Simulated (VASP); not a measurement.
# Ti (P6_3/mmc) in VASP: a series of runs

Runs on Ti. Level: PBEsol. Tasks: single point.

Everything below comes from runs of VASP 6.6.1. Logs are shortened: lines on timing, memory, paths and dates and some standing lists are left out, and cuts for length are marked.

## Step 1: The cell of the first run

It takes space group P6_3/mmc (No. 194, hexagonal). The conventional cell has a = 2.950 Å, b = 2.950 Å, c = 4.873 Å, α = 90.00°, β = 90.00°, γ = 120.00°. Ti (site symmetry -6m2) has 12 Ti at 2.95 to 2.97 Å within 3.9 Å.

## Step 2: Single point, PBEsol (strain +0.000 along x and y, +0.040 along z)

INCAR

```
SYSTEM = Ti
ALGO = Fast
EDIFF = 1E-6
ENCUT = 520
GGA = PS
ISIF = 2
ISMEAR = 0
LASPH = .True.
LCHARG = .False.
LREAL = .False.
LWAVE = .False.
NBANDS = 19
NELM = 60
PREC = Accurate
SIGMA = 0.15
```

KPOINTS

```
k-points
0
Gamma
  18 18 10
  0 0 0
```

POSCAR

```
Ti
1.0
    2.9499978604      0.0000000000      0.0000000000
   -1.4749989302      2.5547730882      0.0000000000
    0.0000000000      0.0000000000      4.8734400000
Ti
2
Direct
    0.3333333333      0.6666666667      0.2500000000
    0.6666666667      0.3333333333      0.7500000000
```

Potentials or basis: VASP PAW PBE potentials, release 64 (Ti_sv).

On the command line:

```sh
$ cat potpaw_PBE.64/Ti_sv/POTCAR > POTCAR
$ mpirun -np 1 vasp_std > vasp.out
```

OUTCAR:

```text
SYSTEM = Ti
   EDIFF = 1E-6
   ENCUT = 520
   GGA = PS
   ISIF = 2
   ISMEAR = 0
   LASPH = .True.
   LREAL = .False.
   NELM = 60
   PREC = Accurate

 ion  position               nearest neighbor table
   1  0.333  0.667  0.250-
   2  0.667  0.333  0.750-

  LATTYP: Found a hexagonal cell.
 ALAT       =     2.9499978604
 C/A-ratio  =     1.6520147575

  Lattice vectors:

 A1 = (   2.9499978604,   0.0000000000,   0.0000000000)
 A2 = (  -1.4749989302,   2.5547730882,   0.0000000000)
 A3 = (   0.0000000000,   0.0000000000,   4.8734400000)

Analysis of symmetry for initial positions (statically):
=====================================================================
 Subroutine PRICEL returns:
 Original cell was already a primitive cell.

 Routine SETGRP: Setting up the symmetry group for a
 hexagonal supercell.

 Subroutine GETGRP returns: Found 24 space group operations
 (whereof 12 operations were pure point group operations)
 out of a pool of 24 trial point group operations.

The static configuration has the point symmetry D_3d.
 The point group associated with its full space group is D_6h.

Analysis of symmetry for dynamics (positions and initial velocities):
=====================================================================
 Subroutine PRICEL returns:
 Original cell was already a primitive cell.

 Routine SETGRP: Setting up the symmetry group for a
 hexagonal supercell.

 Subroutine GETGRP returns: Found 24 space group operations
 (whereof 12 operations were pure point group operations)
 out of a pool of 24 trial point group operations.

The dynamic configuration has the point symmetry D_3d.
 The point group associated with its full space group is D_6h.

 Subroutine INISYM returns: Found 24 space group operations
 (whereof 12 operations are pure point group operations),
 and found     1 'primitive' translations

----------------------------------------------------------------------------------------

                                     Primitive cell

  volume of cell :      36.7290

  direct lattice vectors                    reciprocal lattice vectors
     2.949997860  0.000000000  0.000000000     0.338983297  0.195712098  0.000000000
    -1.474998930  2.554773088  0.000000000     0.000000000  0.391424195  0.000000000
     0.000000000  0.000000000  4.873440000     0.000000000  0.000000000  0.205193867

  length of vectors
     2.949997860  2.949997860  4.873440000     0.391424195  0.391424195  0.205193867

  position of ions in fractional coordinates (direct lattice)
     0.333333333  0.666666667  0.250000000
     0.666666667  0.333333333  0.750000000

  ion indices of the primitive-cell ions
   primitive index   ion index
                 1           1
                 2           2

----------------------------------------------------------------------------------------

 KPOINTS: k-points

Automatic generation of k-mesh.
 Grid dimensions read from file:
 generate k-points for:   18   18   10

 Generating k-lattice:

  Cartesian coordinates                     Fractional coordinates (reciprocal lattice)
     0.018832405  0.010872894  0.000000000     0.055555556 -0.000000000  0.000000000
     0.000000000  0.021745789  0.000000000     0.000000000  0.055555556  0.000000000
     0.000000000  0.000000000  0.020519387     0.000000000  0.000000000  0.100000000

  Length of vectors
     0.021745789  0.021745789  0.020519387

  Shift w.r.t. Gamma in fractional coordinates (k-lattice)
     0.000000000  0.000000000  0.000000000

 Subroutine IBZKPT returns following result:
 ===========================================

 Found    222 irreducible k-points:

 Following reciprocal coordinates:
            Coordinates               Weight
  0.000000  0.000000  0.000000      1.000000
  0.055556 -0.000000  0.000000      6.000000
  0.111111 -0.000000  0.000000      6.000000
  0.166667 -0.000000  0.000000      6.000000
  0.222222 -0.000000  0.000000      6.000000
  0.277778 -0.000000  0.000000      6.000000
[... 16 lines left out ...]
  0.333333  0.111111  0.000000     12.000000
  0.388889  0.111111  0.000000     12.000000
 [... further k-points ...]
   k-points           NKPTS =    222   k-points in BZ     NKDIM =    222   number of bands    NBANDS=     19
   number of dos      NEDOS =    301   number of ions     NIONS =      2
   total plane-waves  NPLWV =  20736
   dimension x,y,z NGX =    24 NGY =   24 NGZ =   36
   dimension x,y,z NGXF=    48 NGYF=   48 NGZF=   72
   ions per type =               2
   NGX,Y,Z   is equivalent  to a cutoff of  13.53, 13.53, 12.28 a.u.
   NGXF,Y,Z  is equivalent  to a cutoff of  27.05, 27.05, 24.56 a.u.
 SYSTEM =  Ti
   PREC   = accura    normal or accurate (medium, high low for compatibility)
   ISTART =      0    job   : 0-new  1-cont  2-samecut
   ICHARG =      2    charge: 1-file 2-atom 10-const
   ISPIN  =      1    spin polarized calculation?
   LNONCOLLINEAR =      F non collinear calculations
[... 89 lines left out ...]
      3     -25.6595      2.00000
      4     -25.1860      2.00000
      5     -25.1497      2.00000
      6     -25.1429      2.00000
[... 11 lines left out ...]
     18       9.1796      0.00000
     19      10.6700      0.00000

 k-point     4 :       0.1667   -0.0000    0.0000
  band No.  band energies     occupation
      1     -49.0550      2.00000
      2     -48.9719      2.00000
      3     -25.6330      2.00000
      4     -25.2458      2.00000
      5     -25.1786      2.00000
      6     -25.1674      2.00000
[... 11 lines left out ...]
     18       9.2780      0.00000
     19      10.7309      0.00000

 k-point     5 :       0.2222   -0.0000    0.0000
  band No.  band energies     occupation
      1     -49.0398      2.00000
      2     -48.9648      2.00000
      3     -25.5985      2.00000
      4     -25.3195      2.00000
      5     -25.2506      2.00000
      6     -25.1887      2.00000
[... 11 lines left out ...]
     18       9.6033      0.00000
     19      10.7855      0.00000

 k-point     6 :       0.2778   -0.0000    0.0000
  band No.  band energies     occupation
      1     -49.0230      2.00000
      2     -48.9579      2.00000
      3     -25.5586      2.00000
      4     -25.3982      2.00000
      5     -25.3255      2.00000
      6     -25.2108      2.00000
[... 11 lines left out ...]
     18       9.9738      0.00000
     19      10.8272      0.00000

 k-point     7 :       0.3333   -0.0000    0.0000
  band No.  band energies     occupation
      1     -49.0064      2.00000
      2     -48.9522      2.00000
      3     -25.5163      2.00000
      4     -25.4724      2.00000
      5     -25.3945      2.00000
      6     -25.2312      2.00000
[... 11 lines left out ...]
     18      10.3527      0.00000
     19      10.8555      0.00000

 k-point     8 :       0.3889    0.0000    0.0000
  band No.  band energies     occupation
      1     -48.9918      2.00000
      2     -48.9485      2.00000
      3     -25.5327      2.00000
      4     -25.4760      2.00000
      5     -25.4499      2.00000
      6     -25.2476      2.00000
[... 256 lines left out ...]
 k-point    20 :       0.1667    0.1111    0.0000
  band No.  band energies     occupation
      1     -49.0337      2.00000
      2     -48.9622      2.00000
      3     -25.5844      2.00000
      4     -25.3263      2.00000
      5     -25.2944      2.00000
      6     -25.1870      2.00000
[... 11 lines left out ...]
     18       9.8642      0.00000
     19      10.7380      0.00000

 k-point    21 :       0.2222    0.1111    0.0000
  band No.  band energies     occupation
      1     -49.0177      2.00000
      2     -48.9559      2.00000
      3     -25.5455      2.00000
      4     -25.3970      2.00000
      5     -25.3523      2.00000
      6     -25.2178      2.00000
[... 11 lines left out ...]
     18      10.2916      0.00000
     19      10.7550      0.00000

 k-point    22 :       0.2778    0.1111    0.0000
  band No.  band energies     occupation
      1     -49.0018      2.00000
      2     -48.9508      2.00000
      3     -25.5042      2.00000
      4     -25.4652      2.00000
      5     -25.4042      2.00000
      6     -25.2474      2.00000
[... 11 lines left out ...]
     18      10.7491      0.00000
     19      10.7663      0.00000

 k-point    23 :       0.3333    0.1111    0.0000
  band No.  band energies     occupation
      1     -48.9877      2.00000
      2     -48.9477      2.00000
      3     -25.5206      2.00000
      4     -25.4644      2.00000
      5     -25.4459      2.00000
      6     -25.2713      2.00000
[... 11 lines left out ...]
     18      10.7721      0.00000
     19      11.2148      0.00000

 k-point    24 :       0.3889    0.1111    0.0000
  band No.  band energies     occupation
      1     -48.9775      2.00000
      2     -48.9467      2.00000
      3     -25.5567      2.00000
      4     -25.4731      2.00000
      5     -25.4325      2.00000
      6     -25.2867      2.00000
[... 11 lines left out ...]
     18      10.8325      0.00000
     19      11.6771      0.00000

 [... further k-points ...]

------------------------ aborting loop because EDIFF is reached ----------------------------------------

  FORCE on cell =-STRESS in cart. coord.  units (eV):
  Direction    XX          YY          ZZ          XY          YZ          ZX
  --------------------------------------------------------------------------------------
  -------------------------------------------------------------------------------------
  Total       -1.8884057     -1.8884057     -2.8548339      0.0000000      0.0000000      0.0000000
  in kB      -82.3751504    -82.3751504   -124.5322334      0.0000000      0.0000000      0.0000000
  external PRESSURE =     -96.4275114 kB  Pullay stress =       0.0000000 kB

 VOLUME and BASIS-vectors are now :
 -----------------------------------------------------------------------------
  energy-cutoff  :      520.00
  volume of cell :       36.73
      direct lattice vectors                 reciprocal lattice vectors
     2.949997860  0.000000000  0.000000000     0.338983297  0.195712098  0.000000000
    -1.474998930  2.554773088  0.000000000     0.000000000  0.391424195  0.000000000
     0.000000000  0.000000000  4.873440000     0.000000000  0.000000000  0.205193867

 POSITION                                       TOTAL-FORCE (eV/Angst)
 -----------------------------------------------------------------------------------
     -0.00000      1.70318      1.21836         0.000000     -0.000000      0.000000
      1.47500      0.85159      3.65508        -0.000000      0.000000      0.000000
 -----------------------------------------------------------------------------------
    total drift:                               -0.000000      0.000000     -0.000000

  FREE ENERGIE OF THE ION-ELECTRON SYSTEM (eV)
  ---------------------------------------------------
  free  energy   TOTEN  =       -16.5688197988 eV

  energy  without entropy=      -16.5430020124  energy(sigma->0) =      -16.55591091
```

Wall time 4.2 min (1 thread of AMD EPYC 9R45 (Zen 5), shared host); peak memory 0.22 GiB.

Results:

| Property | Result |
| --- | --- |
| Free energy | -16.5688 eV |
| Pressure | -9.6 GPa |
| Band gap on the k mesh | zero (bands 12 and 13 overlap by 0.94 eV) |

Caveat: the cell differs from its parent crystal (strain +0.000 along x and y, +0.040 along z); the cell stands under tension; the PAW data sets were made with another functional, which shifts forces and pressure a little.

## Step 3: Single point, PBEsol (strain +0.040 along x and y, -0.040 along z)

INCAR

```
  PREC = Accurate
  ENCUT = 520
  EDIFF = 1E-6
  ISMEAR = 0
  SIGMA = 0.15
  LREAL = False
  LASPH = True
  NELM = 80
  ALGO = Fast
  ISIF = 2
  LWAVE = False
  LCHARG = True
  GGA = PS
  LELF = True
  LVHAR = True
  NBANDS = 19
```

KPOINTS

```
Automatic mesh
0
Gamma
  18 18 10
```

POSCAR

```
Ti
1.0
    3.0679977748      0.0000000000      0.0000000000
   -1.5339988874      2.6569640117      0.0000000000
    0.0000000000      0.0000000000      4.4985600000
Ti
2
Direct
    0.3333333333      0.6666666667      0.2500000000
    0.6666666667      0.3333333333      0.7500000000
```

Potentials or basis: VASP PAW PBE potentials, release 64 (Ti_sv).

On the command line:

```sh
$ cat potpaw_PBE.64/Ti_sv/POTCAR > POTCAR
$ mpirun -np 1 vasp_std > vasp.out
```

It took 3.9 min on 1 thread of AMD EPYC 9R45 (Zen 5), shared host; peak memory 0.22 GiB.

The run converged. Its results:

```yaml
Free_energy: -16.5480 eV
Pressure: -9.2 GPa
Band_gap_on_the_k_mesh: zero (bands 12 and 13 overlap by 1.00 eV)
```

Stress tensor (GPa, compression positive):
```
-11.47   0.00   0.00
  0.00 -11.47   0.00
  0.00   0.00  -4.76
```

Levels at points of the mesh, in eV from the Fermi level:
| k point | band 9 | band 10 | band 11 | band 12 | band 13 | band 14 | band 15 | band 16 |
| --- | --- | --- | --- | --- | --- | --- | --- | --- |
| (0.00, 0.00, 0.00) | -6.07 | -2.52 | 0.64 | 0.64 | 1.17 | 1.17 | 1.23 | 1.23 |
| (0.50, 0.00, 0.00) | -2.38 | -2.06 | -1.62 | -0.92 | 0.12 | 0.84 | 1.41 | 2.86 |
| (0.00, 0.00, 0.50) | -4.10 | -4.10 | 0.38 | 0.38 | 0.42 | 0.42 | 0.42 | 0.42 |
| (0.50, 0.00, 0.50) | -2.40 | -2.40 | -0.62 | -0.62 | 1.16 | 1.16 | 1.41 | 1.41 |

Caveat: the cell differs from its parent crystal (strain +0.040 along x and y, -0.040 along z); the stress differs along the axes, from -11 to -5 GPa; the PAW data sets were made with another functional, which shifts forces and pressure a little.

## Step 4: Single point, PBEsol (strain +0.080 along x and y, -0.080 along z)

INCAR

```
PREC = Accurate
ENCUT = 520
EDIFF = 1E-7
ISMEAR = 0
SIGMA = 0.15
LREAL = F
LASPH = T
NELM = 80
ALGO = Fast
ISIF = 2
LWAVE = F
LCHARG = F
GGA = PS
NBANDS = 19
```

KPOINTS

```
regular mesh
0
Gamma
  18 18 10
```

POSCAR

```
Ti
1.0
    3.1859976892      0.0000000000      0.0000000000
   -1.5929988446      2.7591549353      0.0000000000
    0.0000000000      0.0000000000      4.3111200000
Ti
2
Direct
    0.3333333333      0.6666666667      0.2500000000
    0.6666666667      0.3333333333      0.7500000000
```

On the command line:

```sh
$ cat potpaw_PBE.64/Ti_sv/POTCAR > POTCAR
$ mpirun -np 1 vasp_std > vasp.out
```

It took 4.2 min on 1 thread of AMD EPYC 9R45 (Zen 5), shared host; peak memory 0.22 GiB.

It converged, with:

```yaml
Free_energy: -16.3579 eV
Pressure: -11.1 GPa
Band_gap_on_the_k_mesh: zero (bands 12 and 13 overlap by 0.90 eV)
```

Stress tensor (GPa, compression positive):
```
-14.71   0.00   0.00
  0.00 -14.71   0.00
  0.00   0.00  -3.85
```

Levels at points of the mesh, in eV from the Fermi level:
```csv
k point,band 10,band 11,band 12,band 13,band 14,band 15
"(0.00, 0.00, 0.00)",-2.36,0.57,0.57,0.87,0.87,1.26
"(0.50, 0.00, 0.00)",-1.98,-1.35,-1.10,-0.10,1.13,1.74
"(0.00, 0.00, 0.50)",-3.79,0.20,0.20,0.20,0.20,0.74
"(0.50, 0.00, 0.50)",-2.22,-0.41,-0.41,1.19,1.19,1.21
```

Caveat: the cell differs from its parent crystal (strain +0.080 along x and y, -0.080 along z); the stress differs along the axes, from -15 to -4 GPa; the PAW data sets were made with another functional, which shifts forces and pressure a little.

## Step 5: Single point, PBEsol (strain +0.000 along x and y, +0.080 along z)

INCAR

```
PREC = Accurate
ENCUT = 520
EDIFF = 1E-6
ISMEAR = 0
SIGMA = 0.15
LREAL = False
LASPH = True
NELM = 80
ALGO = Fast
ISIF = 2
LWAVE = False
LCHARG = False
GGA = PS
NBANDS = 19
```

KPOINTS is that of step 4.

POSCAR

```
Ti
1.0
    2.9499978604      0.0000000000      0.0000000000
   -1.4749989302      2.5547730882      0.0000000000
    0.0000000000      0.0000000000      5.0608800000
Ti
2
Direct
    0.3333333333      0.6666666667      0.2500000000
    0.6666666667      0.3333333333      0.7500000000
```

On the command line:

```sh
$ cat potpaw_PBE.64/Ti_sv/POTCAR > POTCAR
$ mpirun -np 1 vasp_std > vasp.out
```

It took 4.2 min on 1 thread of AMD EPYC 9R45 (Zen 5), shared host; peak memory 0.22 GiB.

The run converged. Its results:

```yaml
Free_energy: -16.4388 eV
Pressure: -12.4 GPa
Band_gap_on_the_k_mesh: zero (bands 12 and 13 overlap by 0.69 eV)
```

Stress tensor (GPa, compression positive):
```
-10.03   0.00   0.00
  0.00 -10.03   0.00
  0.00   0.00 -17.12
```

Levels at points of the mesh, in eV from the Fermi level:
| k point | band 10 | band 11 | band 12 | band 13 | band 14 | band 15 |
| --- | --- | --- | --- | --- | --- | --- |
| (0.00, 0.00, 0.00) | -2.57 | -0.03 | 0.40 | 0.82 | 0.82 | 1.14 |
| (0.50, 0.00, 0.00) | -1.88 | -1.66 | -0.38 | 0.33 | 0.81 | 0.83 |
| (0.00, 0.00, 0.50) | -4.39 | -0.17 | -0.17 | 0.82 | 0.82 | 0.82 |
| (0.50, 0.00, 0.50) | -2.28 | -0.83 | -0.83 | 1.22 | 1.22 | 1.77 |

Caveat: the cell differs from its parent crystal (strain +0.000 along x and y, +0.080 along z); the stress differs along the axes, from -17 to -10 GPa; the PAW data sets were made with another functional, which shifts forces and pressure a little.

## Step 6: Single point, PBEsol (strain +0.040 along x and y, +0.000 along z)

INCAR

```
  ALGO = Fast
  EDIFF = 1E-6
  ENCUT = 520
  GGA = PS
  ISIF = 2
  ISMEAR = 0
  LASPH = True
  LCHARG = True
  LELF = True
  LREAL = False
  LVHAR = True
  LWAVE = False
  NBANDS = 19
  NELM = 100
  PREC = Accurate
  SIGMA = 0.15
```

KPOINTS

```
k-points
0
Gamma
  18 18 10
```

POSCAR

```
Ti
1.0
    3.0679977748      0.0000000000      0.0000000000
   -1.5339988874      2.6569640117      0.0000000000
    0.0000000000      0.0000000000      4.6860000000
Ti
2
Direct
    0.3333333333      0.6666666667      0.2500000000
    0.6666666667      0.3333333333      0.7500000000
```

Potentials or basis: VASP PAW PBE potentials, release 64 (Ti_sv).

On the command line:

```sh
$ cat potpaw_PBE.64/Ti_sv/POTCAR > POTCAR
$ mpirun -np 1 vasp_std > vasp.out
```

Wall time 3.8 min (1 thread of AMD EPYC 9R45 (Zen 5), shared host); peak memory 0.22 GiB.

It converged, with:

```
Free energy            : -16.4751 eV
Pressure               : -12.5 GPa
Band gap on the k mesh : zero (bands 12 and 13 overlap by 1.01 eV)
```

Stress tensor (GPa, compression positive):
```
-13.42   0.00   0.00
  0.00 -13.42   0.00
  0.00   0.00 -10.60
```

Levels at points of the mesh, in eV from the Fermi level:
| k point | band 8 | band 9 | band 10 | band 11 | band 12 | band 13 | band 14 | band 15 | band 16 | band 17 |
| --- | --- | --- | --- | --- | --- | --- | --- | --- | --- | --- |
| (0.00, 0.00, 0.00) | -32.84 | -5.97 | -2.44 | 0.67 | 0.67 | 0.87 | 1.01 | 1.16 | 1.16 | 1.29 |
| (0.50, 0.00, 0.00) | -32.88 | -2.28 | -1.92 | -1.59 | -0.81 | 0.29 | 0.65 | 1.18 | 2.85 | 3.09 |
| (0.00, 0.00, 0.50) | -32.89 | -4.15 | -4.15 | 0.21 | 0.21 | 0.53 | 0.53 | 0.53 | 0.53 | 2.50 |
| (0.50, 0.00, 0.50) | -32.96 | -2.31 | -2.31 | -0.66 | -0.66 | 1.08 | 1.08 | 1.45 | 1.45 | 3.00 |

Caveat: the cell differs from its parent crystal (strain +0.040 along x and y, +0.000 along z); the cell stands under tension; the PAW data sets were made with another functional, which shifts forces and pressure a little.

## Step 7: Summary

| cell | further INCAR settings | gap on the mesh (eV) | pressure (GPa) |
| --- | --- | --- | --- |
| a = 2.950, b = 2.950, c = 4.873 Å, angles 90.0, 90.0, 120.0°, 2 atoms | ALGO = Fast; EDIFF = 1e-06; NBANDS = 19 | none | -9.6 |
| a = 3.068, b = 3.068, c = 4.499 Å, angles 90.0, 90.0, 120.0°, 2 atoms | ALGO = Fast; EDIFF = 1e-06; NBANDS = 19 | none | -9.2 |
| a = 3.186, b = 3.186, c = 4.311 Å, angles 90.0, 90.0, 120.0°, 2 atoms | ALGO = Fast; EDIFF = 1e-07; NBANDS = 19 | none | -11.1 |
| a = 2.950, b = 2.950, c = 5.061 Å, angles 90.0, 90.0, 120.0°, 2 atoms | ALGO = Fast; EDIFF = 1e-06; NBANDS = 19 | none | -12.4 |
| a = 3.068, b = 3.068, c = 4.686 Å, angles 90.0, 90.0, 120.0°, 2 atoms | ALGO = Fast; EDIFF = 1e-06; NBANDS = 19 | none | -12.5 |

Alike in all rows: task single point; level PBEsol; potentials or basis VASP PAW PBE potentials, release 64 (Ti_sv); no spin polarisation; k mesh 18 × 18 × 10; cutoff (eV) 520; smearing gaussian 0.15 eV.

Caveats: the PAW data sets were made with another functional, which shifts forces and pressure a little; the cell stands under tension (at least some runs); the stress differs along the axes, from -11 to -5 GPa (at least some runs); the stress differs along the axes, from -15 to -4 GPa (at least some runs); the stress differs along the axes, from -17 to -10 GPa (at least some runs).

Absolute energies hang on the potentials; compare differences alone.
